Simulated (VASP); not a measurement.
# FeSi (P2_13) in VASP: single point with PBE

Aim: the single point of FeSi with PBE.

All numbers are computed with VASP 6.6.1; they aren't measurements. Logs are shortened: lines on timing, memory, paths and dates and some standing lists are left out, and cuts for length are marked.

## Step 1: The cell of the first run

It takes space group P2_13 (No. 198, cubic). Conventional cell: a = 4.486 Å, b = 4.486 Å, c = 4.486 Å, α = 90.00°, β = 90.00°, γ = 90.00°. Within 3.0 Å of Fe (site symmetry 3) lie 7 Si at 2.29 to 2.53 Å and 6 Fe at 2.75 Å. Within 3.0 Å of Si (site symmetry 3) lie 7 Fe at 2.29 to 2.53 Å and 6 Si at 2.78 Å.

## Step 2: Single point, PBE

The input, INCAR:

```
PREC = Accurate
ENCUT = 600
EDIFF = 1E-6
ISMEAR = 0
SIGMA = 0.01
LREAL = False
LASPH = True
NELM = 120
ALGO = Normal
ISIF = 2
LWAVE = False
LCHARG = True
GGA = PE
LELF = True
LVHAR = True
NBANDS = 34
GGA_COMPAT = False
```

The input, KPOINTS:

```
regular mesh
0
Gamma
  8 8 8
```

The input, POSCAR:

```
FeSi
1.0
    4.4860000000      0.0000000000      0.0000000000
    0.0000000000      4.4860000000      0.0000000000
    0.0000000000      0.0000000000      4.4860000000
Fe Si
4 4
Direct
    0.1347278373      0.1347278373      0.1347278373
    0.3652721627      0.8652721627      0.6347278373
    0.6347278373      0.3652721627      0.8652721627
    0.8652721627      0.6347278373      0.3652721627
    0.8401571853      0.8401571853      0.8401571853
    0.6598428147      0.1598428147      0.3401571853
    0.3401571853      0.6598428147      0.1598428147
    0.1598428147      0.3401571853      0.6598428147
```

Potentials or basis: VASP PAW PBE potentials, release 64 (Fe, Si).

Launch:

```bash
> cat potpaw_PBE.64/Fe/POTCAR potpaw_PBE.64/Si/POTCAR > POTCAR
> mpirun -np 1 vasp_std > vasp.out
```

OUTCAR:

```text
PREC = Accurate
   ENCUT = 600
   EDIFF = 1E-6
   ISMEAR = 0
   LREAL = False
   LASPH = True
   NELM = 120
   ISIF = 2
   GGA = PE

 ion  position               nearest neighbor table
   1  0.135  0.135  0.135-   5 2.29   6 2.32   7 2.32   8 2.32   7 2.53   8 2.53   6 2.53   4 2.75
                             4 2.75   2 2.75   2 2.75   3 2.75   3 2.75
   2  0.365  0.865  0.635-   6 2.29   5 2.32   7 2.32   8 2.32   7 2.53   8 2.53   5 2.53   3 2.75
                             3 2.75   1 2.75   4 2.75   4 2.75   1 2.75
   3  0.635  0.365  0.865-   7 2.29   6 2.32   5 2.32   8 2.32   8 2.53   6 2.53   5 2.53   2 2.75
                             2 2.75   1 2.75   4 2.75   4 2.75   1 2.75
   4  0.865  0.635  0.365-   8 2.29   6 2.32   7 2.32   5 2.32   6 2.53   5 2.53   7 2.53   1 2.75
                             1 2.75   2 2.75   3 2.75   2 2.75   3 2.75
   5  0.840  0.840  0.840-   1 2.29   2 2.32   3 2.32   4 2.32   3 2.53   4 2.53   2 2.53   6 2.78
                             7 2.78   8 2.78   6 2.78   8 2.78   7 2.78
   6  0.660  0.160  0.340-   2 2.29   1 2.32   3 2.32   4 2.32   3 2.53   4 2.53   1 2.53   8 2.78
                             5 2.78   5 2.78   7 2.78   7 2.78   8 2.78
   7  0.340  0.660  0.160-   3 2.29   2 2.32   1 2.32   4 2.32   4 2.53   2 2.53   1 2.53   8 2.78
                             5 2.78   8 2.78   6 2.78   6 2.78   5 2.78
   8  0.160  0.340  0.660-   4 2.29   2 2.32   3 2.32   1 2.32   2 2.53   1 2.53   3 2.53   7 2.78
                             5 2.78   7 2.78   5 2.78   6 2.78   6 2.78

  LATTYP: Found a simple cubic cell.
 ALAT       =     4.4860000000

  Lattice vectors:

 A1 = (   4.4860000000,   0.0000000000,   0.0000000000)
 A2 = (   0.0000000000,   4.4860000000,   0.0000000000)
 A3 = (   0.0000000000,   0.0000000000,   4.4860000000)

Analysis of symmetry for initial positions (statically):
=====================================================================
 Subroutine PRICEL returns:
 Original cell was already a primitive cell.

 Routine SETGRP: Setting up the symmetry group for a
 simple cubic supercell.

 Subroutine GETGRP returns: Found 12 space group operations
 (whereof  3 operations were pure point group operations)
 out of a pool of 48 trial point group operations.

The static configuration has the point symmetry C_3 .
 The point group associated with its full space group is T   .

Analysis of symmetry for dynamics (positions and initial velocities):
=====================================================================
 Subroutine PRICEL returns:
 Original cell was already a primitive cell.

 Routine SETGRP: Setting up the symmetry group for a
 simple cubic supercell.

 Subroutine GETGRP returns: Found 12 space group operations
 (whereof  3 operations were pure point group operations)
 out of a pool of 48 trial point group operations.

The dynamic configuration has the point symmetry C_3 .
 The point group associated with its full space group is T   .

 Subroutine INISYM returns: Found 12 space group operations
 (whereof  3 operations are pure point group operations),
 and found     1 'primitive' translations

----------------------------------------------------------------------------------------

                                     Primitive cell

  volume of cell :      90.2771

  direct lattice vectors                    reciprocal lattice vectors
     4.486000000  0.000000000  0.000000000     0.222915738  0.000000000  0.000000000
     0.000000000  4.486000000  0.000000000     0.000000000  0.222915738  0.000000000
     0.000000000  0.000000000  4.486000000     0.000000000  0.000000000  0.222915738

  length of vectors
     4.486000000  4.486000000  4.486000000     0.222915738  0.222915738  0.222915738

  position of ions in fractional coordinates (direct lattice)
     0.134727837  0.134727837  0.134727837
     0.365272163  0.865272163  0.634727837
     0.634727837  0.365272163  0.865272163
     0.865272163  0.634727837  0.365272163
     0.840157185  0.840157185  0.840157185
     0.659842815  0.159842815  0.340157185
     0.340157185  0.659842815  0.159842815
     0.159842815  0.340157185  0.659842815

  ion indices of the primitive-cell ions
   primitive index   ion index
                 1           1
                 2           2
                 3           3
                 4           4
                 5           5
                 6           6
                 7           7
                 8           8

----------------------------------------------------------------------------------------

 KPOINTS: regular mesh

Automatic generation of k-mesh.
 Grid dimensions read from file:
 generate k-points for:    8    8    8

 Generating k-lattice:

  Cartesian coordinates                     Fractional coordinates (reciprocal lattice)
     0.027864467  0.000000000  0.000000000     0.125000000  0.000000000  0.000000000
     0.000000000  0.027864467  0.000000000     0.000000000  0.125000000  0.000000000
     0.000000000  0.000000000  0.027864467     0.000000000  0.000000000  0.125000000

  Length of vectors
     0.027864467  0.027864467  0.027864467

  Shift w.r.t. Gamma in fractional coordinates (k-lattice)
     0.000000000  0.000000000  0.000000000

 Subroutine IBZKPT returns following result:
 ===========================================

 Found     45 irreducible k-points:

 Following reciprocal coordinates:
            Coordinates               Weight
  0.000000  0.000000  0.000000      1.000000
  0.125000  0.000000  0.000000      6.000000
  0.250000  0.000000  0.000000      6.000000
  0.375000  0.000000  0.000000      6.000000
  0.500000  0.000000  0.000000      3.000000
  0.125000  0.125000  0.000000     12.000000
[... 16 lines left out ...]
  0.250000  0.125000  0.125000     24.000000
  0.375000  0.125000  0.125000     24.000000
 [... further k-points ...]
   k-points           NKPTS =     45   k-points in BZ     NKDIM =     45   number of bands    NBANDS=     34
   number of dos      NEDOS =    301   number of ions     NIONS =      8
   total plane-waves  NPLWV =  46656
   dimension x,y,z NGX =    36 NGY =   36 NGZ =   36
   dimension x,y,z NGXF=    72 NGYF=   72 NGZF=   72
   ions per type =               4   4
   NGX,Y,Z   is equivalent  to a cutoff of  13.34, 13.34, 13.34 a.u.
   NGXF,Y,Z  is equivalent  to a cutoff of  26.68, 26.68, 26.68 a.u.
 SYSTEM =  unknown system
   PREC   = accura    normal or accurate (medium, high low for compatibility)
   ISTART =      0    job   : 0-new  1-cont  2-samecut
   ICHARG =      2    charge: 1-file 2-atom 10-const
   ISPIN  =      1    spin polarized calculation?
   LNONCOLLINEAR =      F non collinear calculations
   LSORBIT =      F    spin-orbit coupling
   LASPH  =      T    aspherical Exc in radial PAW
   ENCUT  =  600.0 eV  44.10 Ry    6.64 a.u.   8.96  8.96  8.96*2*pi/ulx,y,z
   NELM   =    120;   NELMIN=  2; NELMDL= -5     # of ELM steps
   EDIFF  = 0.1E-05   stopping-criterion for ELM
   LREAL  =      F    real-space projection
   EDIFFG = 0.1E-04   stopping-criterion for IOM
   NSW    =      0    number of steps for IOM
   IBRION =     -1    ionic relax: 0-MD 1-quasi-New 2-CG
   NFREE  =      0    steps in history (QN), initial steepest desc. (CG)
   ISIF   =      2    stress and relaxation
   ISYM   =      2    0-nonsym 1-usesym 2-fastsym
   POTIM  = 0.5000    time-step for ionic-motion
   TEBEG  =    0.0;   TEEND  =   0.0 temperature during run
   PSTRESS=    0.0 pullay stress
   NELECT =      48.0000    total number of electrons
   NUPDOWN=      -1.0000    fix difference up-down
   EMIN   =  10.00;   EMAX   =-10.00  energy-range for DOS
   EFERMI =   0.00;   METHOD = LEGACY
   ISMEAR =     0;   SIGMA  =   0.01  broadening in eV -4-tet -1-fermi 0-gaus
   EFERMI_NEDOS =   21; number of points for ismear=-14 and -15
   IALGO  =     38    algorithm
   IMIX   =      4    mixing-type and parameters
     AMIX     =   0.40;   BMIX     =  1.00
     AMIX_MAG =   1.60;   BMIX_MAG =  1.00
  volume/ion in A,a.u.               =      11.28        76.15
  Fermi-wavevector in a.u.,A,eV,Ry     =   1.326262  2.506272 23.932250  1.758971
  Thomas-Fermi vector in A             =   2.455662
   LORBIT       =      0    0 simple, 1 ext, 2 COOP (PROOUT), +10 PAW based schemes
   GGA     = PE    functional components
   LHFCALC =     F    Hartree Fock is set to
   AEXX    =    0.0000 exact exchange contribution
   IVDW    =     0    specifies the selected vdW correction
   LEPSILON=     F    determine dielectric tensor
   LRPA    =     F    only Hartree local field effects (RPA)
 non-spin polarized calculation
 Gauss-broadening in eV      SIGMA  =   0.01
  energy-cutoff  :      600.00
  volume of cell :       90.28
 maximum number of plane-waves:      3036
   NGX = 17   NGY = 17   NGZ = 17

 number of electron      47.9999986 magnetization

 Free energy of the ion-electron system (eV)
  ---------------------------------------------------
  ext. energy  EPLUGINS =         0.00000000
  ---------------------------------------------------
  free energy    TOTEN  =       -58.74361921 eV

  energy without entropy =      -58.74361921  energy(sigma->0) =      -58.74361921

 E-fermi :   9.4352     XC(G=0): -12.6714

 val. band max:        9.3890858955   @ k =  -0.1250   0.3750   0.0000
 cond. band min:       9.5528457886   @ k =   0.2500   0.2500   0.0000
 fundamental gap:      0.1637598931
 Fermi energy:         9.4352379205

 k-point     1 :       0.0000    0.0000    0.0000
  band No.  band energies     occupation
      1      -3.6418      2.00000
      2       1.6259      2.00000
      3       1.6259      2.00000
      4       1.6259      2.00000
      5       4.4524      2.00000
      6       4.4524      2.00000
[... 26 lines left out ...]
     33      13.5985      0.00000
     34      13.5985      0.00000

 k-point     2 :       0.1250    0.0000    0.0000
  band No.  band energies     occupation
      1      -3.5281      2.00000
      2       0.8719      2.00000
      3       1.6936      2.00000
      4       2.1864      2.00000
      5       3.9886      2.00000
      6       4.5254      2.00000
[... 806 lines left out ...]
 k-point    24 :       0.3750    0.1250    0.1250
  band No.  band energies     occupation
      1      -2.4274      2.00000
      2      -0.8450      2.00000
      3       1.6539      2.00000
      4       2.5474      2.00000
      5       3.5275      2.00000
      6       4.2418      2.00000
[... 26 lines left out ...]
     33      13.4927      0.00000
     34      14.2388      0.00000

 [... further k-points ...]

------------------------ aborting loop because EDIFF is reached ----------------------------------------

  FORCE on cell =-STRESS in cart. coord.  units (eV):
  Direction    XX          YY          ZZ          XY          YZ          ZX
  --------------------------------------------------------------------------------------
  -------------------------------------------------------------------------------------
  Total       -2.8791012     -2.8791012     -2.8791012     -0.0000000      0.0000000      0.0000000
  in kB      -51.0963295    -51.0963295    -51.0963295     -0.0000000      0.0000000      0.0000000
  external PRESSURE =     -51.0963295 kB  Pullay stress =       0.0000000 kB

 VOLUME and BASIS-vectors are now :
 -----------------------------------------------------------------------------
  energy-cutoff  :      600.00
  volume of cell :       90.28
      direct lattice vectors                 reciprocal lattice vectors
     4.486000000  0.000000000  0.000000000     0.222915738  0.000000000  0.000000000
     0.000000000  4.486000000  0.000000000     0.000000000  0.222915738  0.000000000
     0.000000000  0.000000000  4.486000000     0.000000000  0.000000000  0.222915738

 POSITION                                       TOTAL-FORCE (eV/Angst)
 -----------------------------------------------------------------------------------
      0.60439      0.60439      0.60439         0.018964      0.018964      0.018964
      1.63861      3.88161      2.84739        -0.018964     -0.018964      0.018964
      2.84739      1.63861      3.88161         0.018964     -0.018964     -0.018964
      3.88161      2.84739      1.63861        -0.018964      0.018964     -0.018964
      3.76895      3.76895      3.76895         0.001573      0.001573      0.001573
      2.96005      0.71705      1.52595        -0.001573     -0.001573      0.001573
      1.52595      2.96005      0.71705         0.001573     -0.001573     -0.001573
      0.71705      1.52595      2.96005        -0.001573      0.001573     -0.001573
 -----------------------------------------------------------------------------------
    total drift:                               -0.000000     -0.000001      0.000000

  FREE ENERGIE OF THE ION-ELECTRON SYSTEM (eV)
  ---------------------------------------------------
  free  energy   TOTEN  =       -58.7436192091 eV

  energy  without entropy=      -58.7436192091  energy(sigma->0) =      -58.74361921
```

Wall time 2.2 min (1 thread of Intel Xeon 8481C, shared host); peak memory 0.28 GiB.

Results:

* Free energy: -58.7436 eV
* Pressure: -5.1 GPa
* Largest force: 0.033 eV/Å
* Band gap on the k mesh: 0.16 eV (least direct gap 0.17 eV)

Forces on the atoms (eV/Å):
```
Fe   0.019  0.019  0.019
Fe  -0.019 -0.019  0.019
Fe   0.019 -0.019 -0.019
Fe  -0.019  0.019 -0.019
Si   0.002  0.002  0.002
Si  -0.002 -0.002  0.002
Si   0.002 -0.002 -0.002
Si  -0.002  0.002 -0.002
```

Levels at points of the mesh, in eV from the valence-band top:
```tsv
k point	band 20	band 21	band 22	band 23	band 24	band 25	band 26	band 27	band 28	band 29
(0.00, 0.00, 0.00)	-0.27	-0.27	-0.27	-0.03	-0.03	0.64	0.64	0.64	2.92	2.92
(0.50, 0.00, 0.00)	-1.19	-0.36	-0.36	-0.01	-0.01	0.20	0.20	1.68	1.68	2.12
(0.50, 0.50, 0.00)	-1.21	-0.98	-0.98	-0.34	-0.34	0.63	0.63	1.25	1.25	2.60
(0.50, 0.50, 0.50)	-0.70	-0.64	-0.64	-0.64	-0.64	0.49	0.49	0.49	0.49	5.47
```

Caveat: the cell stands under tension. A k mesh can miss the band edges.
